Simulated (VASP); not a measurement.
Here is a VASP 6.6.1 calculation.

The input INCAR:

```
SYSTEM = AlN
PREC = Accurate ; ENCUT = 520
EDIFF = 1E-6 ; ISMEAR = 0
SIGMA = 0.02 ; LREAL = .FALSE.
LASPH = .TRUE. ; NELM = 120
ALGO = Normal ; ISIF = 2
LWAVE = .FALSE. ; LCHARG = .TRUE.
LDIPOL = .TRUE. ; IDIPOL = 3
DIPOL = 0.5 0.5 0.500 ; LELF = .TRUE.
LVHAR = .TRUE. ; LVACPOTAV = .TRUE.
NBANDS = 11 ; GGA_COMPAT = .FALSE.
NELMDL = -8
```

KPOINTS

```
Automatic mesh
0
G
  9 9 1
  0 0 0
```

The input POSCAR:

```
AlN
1.0
    3.1950000000      0.0000000000      0.0000000000
   -1.5975000000      2.7669511651      0.0000000000
    0.0000000000      0.0000000000     28.0000000000
Al N
1 1
Direct
    0.3333333333      0.6666666667      0.5000000000
    0.6666666667      0.3333333333      0.5000000000
```

Potentials or basis: VASP PAW LDA potentials, release 64 (Al, N).

Run with:

```bash
$ cat potpaw_LDA.64/Al/POTCAR potpaw_LDA.64/N/POTCAR > POTCAR
$ mpirun -np 1 vasp_std > vasp.out
```

Problem. What does it give for the band gap on the k mesh?

Solution. 2.69 eV (least direct gap 3.49 eV).

Problem. Estimate the ionisation potential of the upper face.

Solution. 5.61 eV.

Timing: the LDA single point behind this (2 atoms in its input) took 65 s on one MPI rank of Intel Xeon 8481C. The host was shared with other jobs, which can slow a run.
